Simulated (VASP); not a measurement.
# Ga in VASP: single point with PBE

Aim: the single point of Ga with PBE.

Program: VASP 6.6.1. These are calculated values, not measurements. Logs are shortened: lines on timing, memory, paths and dates and some standing lists are left out, and cuts for length are marked.

## (1) The cell of the first run

The cell holds a molecule in a box, 1 atom: a = 12.000 Å, b = 12.600 Å, c = 13.200 Å, α = 90.00°, β = 90.00°, γ = 90.00°.

## (2) Single point, PBE, collinear spin

INCAR

```
SYSTEM = Ga
PREC = Accurate ; ENCUT = 400
EDIFF = 1E-6 ; ISMEAR = 0
SIGMA = 0.01 ; LREAL = .FALSE.
LASPH = .TRUE. ; NELM = 200
ALGO = Normal ; ISIF = 2
LWAVE = .FALSE. ; LCHARG = .FALSE.
ISPIN = 2 ; MAGMOM = 1
LORBIT = 11 ; GGA = PE
NBANDS = 16 ; GGA_COMPAT = .FALSE.
NELMDL = -8
```

KPOINTS

```
Automatic mesh
0
G
  1 1 1
  0 0 0
```

POSCAR

```
Ga
1.0
   12.0000000000      0.0000000000      0.0000000000
    0.0000000000     12.6000000000      0.0000000000
    0.0000000000      0.0000000000     13.2000000000
Ga
1
Direct
    0.5000000000      0.5000000000      0.5000000000
```

Potentials or basis: VASP PAW PBE potentials, release 64 (Ga_d).

Started as:

```console
$ cat potpaw_PBE.64/Ga_d/POTCAR > POTCAR
$ mpirun -np 1 vasp_gam > vasp.out
```

OUTCAR:

```text
SYSTEM = Ga
   PREC = Accurate
   ENCUT = 400
   EDIFF = 1E-6
   ISMEAR = 0
   LREAL = .FALSE.
   LASPH = .TRUE.
   NELM = 200
   ISIF = 2
   ISPIN = 2
   LORBIT = 11
   GGA = PE
   NELMDL = -8

 ion  position               nearest neighbor table
   1  0.500  0.500  0.500-

  LATTYP: Found a simple orthorhombic cell.
 ALAT       =    12.0000000000
 B/A-ratio  =     1.0500000000
 C/A-ratio  =     1.1000000000

  Lattice vectors:

 A1 = (  12.0000000000,   0.0000000000,   0.0000000000)
 A2 = (   0.0000000000,  12.6000000000,   0.0000000000)
 A3 = (   0.0000000000,   0.0000000000,  13.2000000000)

Analysis of symmetry for initial positions (statically):
=====================================================================
 Subroutine PRICEL returns:
 Original cell was already a primitive cell.

 Routine SETGRP: Setting up the symmetry group for a
 simple orthorhombic supercell.

 Subroutine GETGRP returns: Found  8 space group operations
 (whereof  8 operations were pure point group operations)
 out of a pool of  8 trial point group operations.

The static configuration has the point symmetry D_2h.

Analysis of symmetry for dynamics (positions and initial velocities):
=====================================================================
 Subroutine PRICEL returns:
 Original cell was already a primitive cell.

 Routine SETGRP: Setting up the symmetry group for a
 simple orthorhombic supercell.

 Subroutine GETGRP returns: Found  8 space group operations
 (whereof  8 operations were pure point group operations)
 out of a pool of  8 trial point group operations.

The dynamic configuration has the point symmetry D_2h.

Analysis of structural, dynamic, and magnetic symmetry:
=====================================================================
 Subroutine PRICEL returns:
 Original cell was already a primitive cell.

 Routine SETGRP: Setting up the symmetry group for a
 simple orthorhombic supercell.

 Subroutine GETGRP returns: Found  8 space group operations
 (whereof  8 operations were pure point group operations)
 out of a pool of  8 trial point group operations.

The overall configuration has the point symmetry D_2h.

 Subroutine INISYM returns: Found  8 space group operations
 (whereof  8 operations are pure point group operations),
 and found     1 'primitive' translations

----------------------------------------------------------------------------------------

                                     Primitive cell

  volume of cell :    1995.8400

  direct lattice vectors                    reciprocal lattice vectors
    12.000000000  0.000000000  0.000000000     0.083333333  0.000000000  0.000000000
     0.000000000 12.600000000  0.000000000     0.000000000  0.079365079  0.000000000
     0.000000000  0.000000000 13.200000000     0.000000000  0.000000000  0.075757576

  length of vectors
    12.000000000 12.600000000 13.200000000     0.083333333  0.079365079  0.075757576

  position of ions in fractional coordinates (direct lattice)
     0.500000000  0.500000000  0.500000000

  ion indices of the primitive-cell ions
   primitive index   ion index
                 1           1

----------------------------------------------------------------------------------------

 KPOINTS: Automatic mesh

Automatic generation of k-mesh.
 Grid dimensions read from file:
 generate k-points for:    1    1    1

 Generating k-lattice:

  Cartesian coordinates                     Fractional coordinates (reciprocal lattice)
     0.083333333  0.000000000  0.000000000     1.000000000  0.000000000  0.000000000
     0.000000000  0.079365079  0.000000000     0.000000000  1.000000000  0.000000000
     0.000000000  0.000000000  0.075757576     0.000000000  0.000000000  1.000000000

  Length of vectors
     0.083333333  0.079365079  0.075757576

  Shift w.r.t. Gamma in fractional coordinates (k-lattice)
     0.000000000  0.000000000  0.000000000

 Subroutine IBZKPT returns following result:
 ===========================================

 Found      1 irreducible k-points:

 Following reciprocal coordinates:
            Coordinates               Weight
  0.000000  0.000000  0.000000      1.000000
   k-points           NKPTS =      1   k-points in BZ     NKDIM =      1   number of bands    NBANDS=     16
   number of dos      NEDOS =    301   number of ions     NIONS =      1
   total plane-waves  NPLWV = 604800
   dimension x,y,z NGX =    80 NGY =   84 NGZ =   90
   dimension x,y,z NGXF=   160 NGYF=  168 NGZF=  180
   ions per type =               1
   NGX,Y,Z   is equivalent  to a cutoff of  11.08, 11.08, 11.33 a.u.
   NGXF,Y,Z  is equivalent  to a cutoff of  22.17, 22.17, 22.67 a.u.
 SYSTEM =  Ga
   PREC   = accura    normal or accurate (medium, high low for compatibility)
   ISTART =      0    job   : 0-new  1-cont  2-samecut
   ICHARG =      2    charge: 1-file 2-atom 10-const
   ISPIN  =      2    spin polarized calculation?
   LNONCOLLINEAR =      F non collinear calculations
   LSORBIT =      F    spin-orbit coupling
   LASPH  =      T    aspherical Exc in radial PAW
   ENCUT  =  400.0 eV  29.40 Ry    5.42 a.u.  19.57 20.55 21.53*2*pi/ulx,y,z
   NELM   =    200;   NELMIN=  2; NELMDL= -8     # of ELM steps
   EDIFF  = 0.1E-05   stopping-criterion for ELM
   LREAL  =      F    real-space projection
   EDIFFG = 0.1E-04   stopping-criterion for IOM
   NSW    =      0    number of steps for IOM
   IBRION =     -1    ionic relax: 0-MD 1-quasi-New 2-CG
   NFREE  =      0    steps in history (QN), initial steepest desc. (CG)
   ISIF   =      2    stress and relaxation
   ISYM   =      2    0-nonsym 1-usesym 2-fastsym
   POTIM  = 0.5000    time-step for ionic-motion
   TEBEG  =    0.0;   TEEND  =   0.0 temperature during run
   PSTRESS=    0.0 pullay stress
   NELECT =      13.0000    total number of electrons
   NUPDOWN=      -1.0000    fix difference up-down
   EMIN   =  10.00;   EMAX   =-10.00  energy-range for DOS
   EFERMI =   0.00;   METHOD = LEGACY
   ISMEAR =     0;   SIGMA  =   0.01  broadening in eV -4-tet -1-fermi 0-gaus
   EFERMI_NEDOS =   21; number of points for ismear=-14 and -15
   IALGO  =     38    algorithm
   IMIX   =      4    mixing-type and parameters
     AMIX     =   0.40;   BMIX     =  1.00
     AMIX_MAG =   1.60;   BMIX_MAG =  1.00
  volume/ion in A,a.u.               =    1995.84     13468.59
  Fermi-wavevector in a.u.,A,eV,Ry     =   0.305737  0.577758  1.271802  0.093475
  Thomas-Fermi vector in A             =   1.179037
   LORBIT       =     11    0 simple, 1 ext, 2 COOP (PROOUT), +10 PAW based schemes
   GGA     = PE    functional components
   LHFCALC =     F    Hartree Fock is set to
   AEXX    =    0.0000 exact exchange contribution
   IVDW    =     0    specifies the selected vdW correction
   LEPSILON=     F    determine dielectric tensor
   LRPA    =     F    only Hartree local field effects (RPA)
 spin polarized calculation
 Gauss-broadening in eV      SIGMA  =   0.01
  energy-cutoff  :      400.00
  volume of cell :     1995.84
 maximum number of plane-waves:     18163
 NGX is ok and might be reduce to    80

 number of electron      12.9999970 magnetization       1.0000000

 Free energy of the ion-electron system (eV)
  ---------------------------------------------------
  ext. energy  EPLUGINS =         0.00000000
  ---------------------------------------------------
  free energy    TOTEN  =        -0.28569171 eV

  energy without entropy =       -0.28569171  energy(sigma->0) =       -0.28569171

 E-fermi :  -2.7473     XC(G=0):  -0.5087

 val. band max:       -2.8298943851   @ k =   0.0000   0.0000   0.0000
 cond. band min:      -2.5700085607   @ k =   0.0000   0.0000   0.0000
 fundamental gap:      0.2598858243
 Fermi energy:        -2.7472996916

 spin component 1

 k-point     1 :       0.0000    0.0000    0.0000
  band No.  band energies     occupation
      1     -19.1177      1.00000
      2     -19.1176      1.00000
      3     -18.9453      1.00000
      4     -18.9453      1.00000
      5     -18.8801      1.00000
      6      -9.0216      1.00000
      7      -2.8299      1.00000
      8      -2.5700      0.00000
      9      -2.5694      0.00000
     10      -0.4998      0.00000
     11       0.4951      0.00000
     12       0.5314      0.00000
     13       0.5807      0.00000
     14       0.6626      0.00000
     15       0.6673      0.00000
     16       0.7560      0.00000
 Fermi energy:        -2.7472996916

 spin component 2

 k-point     1 :       0.0000    0.0000    0.0000
  band No.  band energies     occupation
      1     -19.1161      1.00000
      2     -19.1161      1.00000
      3     -18.8590      1.00000
      4     -18.8590      1.00000
      5     -18.7786      1.00000
      6      -8.4422      1.00000
      7      -2.2343      0.00000
      8      -2.2337      0.00000
      9      -1.5442      0.00000
     10      -0.0673      0.00000
     11       0.8136      0.00000
     12       0.8835      0.00000
     13       0.9886      0.00000
     14       1.0212      0.00000
     15       1.0422      0.00000
     16       1.1197      0.00000

------------------------ aborting loop because EDIFF is reached ----------------------------------------

  FORCE on cell =-STRESS in cart. coord.  units (eV):
  Direction    XX          YY          ZZ          XY          YZ          ZX
  --------------------------------------------------------------------------------------
  -------------------------------------------------------------------------------------
  Total       -0.0544647     -0.0541434     -0.0477731      0.0000000      0.0000000      0.0000000
  in kB       -0.0437220     -0.0434641     -0.0383503      0.0000000      0.0000000      0.0000000
  external PRESSURE =      -0.0418454 kB  Pullay stress =       0.0000000 kB

 VOLUME and BASIS-vectors are now :
 -----------------------------------------------------------------------------
  energy-cutoff  :      400.00
  volume of cell :     1995.84
      direct lattice vectors                 reciprocal lattice vectors
    12.000000000  0.000000000  0.000000000     0.083333333  0.000000000  0.000000000
     0.000000000 12.600000000  0.000000000     0.000000000  0.079365079  0.000000000
     0.000000000  0.000000000 13.200000000     0.000000000  0.000000000  0.075757576

 POSITION                                       TOTAL-FORCE (eV/Angst)
 -----------------------------------------------------------------------------------
      6.00000      6.30000      6.60000         0.000000      0.000000      0.000000
 -----------------------------------------------------------------------------------
    total drift:                               -0.000000      0.000000     -0.000000

  FREE ENERGIE OF THE ION-ELECTRON SYSTEM (eV)
  ---------------------------------------------------
  free  energy   TOTEN  =        -0.2856917139 eV

  energy  without entropy=       -0.2856917139  energy(sigma->0) =       -0.28569171

 total charge

# of ion       s       p       d       tot
------------------------------------------
    1        1.193   0.280   9.914  11.387

 magnetization (x)

# of ion       s       p       d       tot
------------------------------------------
    1       -0.007   0.280  -0.002   0.271
```

It took 5.8 min on 1 thread of Intel Xeon (Emerald Rapids), shared host; peak memory 1.3 GiB.

What came out:

| Item | Value |
| --- | --- |
| Free energy | -0.2857 eV |
| Gap between the frontier levels | 0.26 eV |
| Net moment | 1.00 μB per cell |
| Site moments | Ga +0.27 μB |
| Valence electrons inside the program's atomic spheres | Ga 11.39 |
